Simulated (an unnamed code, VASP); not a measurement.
CrCuO2 in VASP and in the unnamed code

```
Cu O Cr
1.0
     1.50150    0.86689    5.75672
    -1.50150    0.86689    5.75672
     0.00000   -1.73377    5.75672
Cu O Cr
1 2 1
Cartesian
  0.0000 0.0000 0.0000
  0.0000 0.0000 1.8638
  0.0000 0.0000 15.4064
  0.0000 0.0000 8.6351
```

Alike in both runs: task single point; functional r2SCAN; k mesh 7 × 7 × 7; collinear spin; Hubbard terms Cr d U = 3.21 eV, Cu d U = 3.56 eV.

|  | VASP | unnamed code |
| --- | --- | --- |
| version | VASP 6.6.1 | unnamed code |
| potentials or method | VASP PAW PBE potentials, release 64 (Cu, O, Cr_pv) | PAW plane waves |
| plane-wave cutoff (eV) | 660 | 500 |
| occupations | methfessel-paxton of order 1, width 0.2808 eV | cold, width 0.2808 eV |
| valence electrons in the cell | 35 | 45 |

|  | VASP | unnamed code | unnamed code less VASP |
| --- | --- | --- | --- |
| gap on the k mesh at the Fermi level (eV) | 1.24 | 2.08 | +0.842 |
| pressure (GPa) | -1.6 | -1.8 | -0.21 |
| traceless stress, the component that is largest in VASP (GPa) | -4.05 | -3.01 | +1.039 |
| rms of the force components (eV/Å) | 0.134 | 0.017 | -0.1167 |
| net moment per atom (μB) | 0.75 | 0.75 | +0.004 |
| size of the moment on the site where the two differ most (μB) | 2.97 | 2.55 | -0.427 |

VASP's potentials were made for PBE, not for r2SCAN. Site moments also hang on the region over which each program counts them. The programs project onto different local orbitals, so the same U acts differently, and such runs can settle in different states. Atom by atom the forces differ by 0.117 eV/Å (rms over components). VASP's potentials hold 35 valence electrons a cell and the unnamed code's 45, so a difference there can come from the potentials and not from the codes. The unnamed code's warnings: stability check not made, structure snapped to symmetry.
